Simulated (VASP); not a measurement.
Wanted: the native input for a VASP 6.6.1 run.

```yaml
Task: single point
Functional: PBEsol
Potentials_or_basis: VASP PAW PBE potentials, release 64 (Ga_d, Sb)
Cutoff: 520 eV
k_mesh: 10 × 10 × 10
Occupations: gaussian, width 0.1 eV
Spin: no spin polarisation
Dipole_correction: no
Further_INCAR_settings: ALGO = Fast; EDIFF = 1e-06; NBANDS = 30
```

The structure of Ga3Sb lies in POSCAR:

```
Ga3Sb
1.0
   -2.1587990000      2.1587990000      4.7604840000
    2.1587990000     -2.1587990000      4.7604840000
    2.1587990000      2.1587990000     -4.7604840000
Ga Sb
3 1
Direct
    0.7500000000      0.2500000000      0.5000000000
    0.2500000000      0.7500000000      0.5000000000
    0.5000000000      0.5000000000      0.0000000000
    0.0000000000      0.0000000000      0.0000000000
```

The input as run:

INCAR

```
ALGO = Fast
EDIFF = 1E-6
ENCUT = 520
GGA = PS
ISIF = 2
ISMEAR = 0
LASPH = T
LCHARG = T
LELF = T
LREAL = F
LVHAR = T
LWAVE = F
NBANDS = 30
NELM = 100
PREC = Accurate
SIGMA = 0.1
```

KPOINTS

```
k-points
0
Gamma
  10 10 10
```

Potentials or basis: VASP PAW PBE potentials, release 64 (Ga_d, Sb).

Run with:

```bash
$ cat potpaw_PBE.64/Ga_d/POTCAR potpaw_PBE.64/Sb/POTCAR > POTCAR
$ mpirun -np 1 vasp_std > vasp.out
```

It gave:

```
Pressure               : -3.4 GPa
Band gap on the k mesh : zero (bands 22 and 23 overlap by 4.18 eV)
```

Caveat: the cell stands under tension; the PAW data sets were made with another functional, which shifts forces and pressure a little; spin-orbit coupling is left out, which moves the levels of the heavy elements.

It took 7.4 min on 1 thread of Intel(R) Xeon(R) Platinum 8259CL CPU @ 2.50GHz (Skylake/Cascade Lake), on a shared host, peak memory 0.41 GiB.
